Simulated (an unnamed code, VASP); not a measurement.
**One calculation of ZnS, two programs**

```
Zn S
1.0
     3.81100    0.00000    0.00000
    -1.90550    3.30042    0.00000
     0.00000    0.00000    6.23400
Zn S
2 2
Direct
  0.44813 0.66667 0.00000
  0.78147 0.33333 0.50000
  0.33333 0.66667 0.38500
  0.66667 0.33333 0.88500
```

Change from the starting cell: all Zn atoms moved +0.438 Å, as atom 1 along Cartesian [1 0 0].

Alike in both runs: task single point; functional r2SCAN; k mesh 6 × 6 × 4; occupations gaussian, width 0.05 eV; no spin polarisation.

|  | VASP | unnamed code |
| --- | --- | --- |
| version | VASP 6.6.1 | unnamed code |
| potentials or method | VASP PAW PBE potentials, release 64 (Zn, S) | scalar-relativistic, plane waves, PAW |
| plane-wave cutoff (eV) | 520 | 500 |
| valence electrons in the cell | 36 | 36 |

VASP gave:

```
gap on the k mesh at the Fermi level (eV)                     : 2.77
least direct gap on the mesh (eV)                             : 2.77
pressure (GPa)                                                : 8.6
traceless stress, the component that is largest in VASP (GPa) : -9.32
rms of the force components (eV/Å)                            : 2.849
```

Q: What did the unnamed code give for the same quantities?

A: gap on the k mesh at the Fermi level (eV): 2.76; least direct gap on the mesh (eV): 2.76; pressure (GPa): 8.3; traceless stress, the component that is largest in VASP (GPa): -9.16; rms of the force components (eV/Å): 2.810.

VASP's potentials were made for PBE, not for r2SCAN. Atom by atom the forces differ by 0.039 eV/Å (rms over components).

How long it took:

- unnamed code: 17 s of wall time on 1 thread of an Arm Neoverse V2, started by `dft run input.yaml --threads 1 --pin off --max-ram 2560MiB --backend cpu --events-out ev --progress --plain --runs-dir out`.

Each run was timed once on a host shared with other jobs, which can slow it. A time includes anything else that the run computed. The unnamed code was a development build.
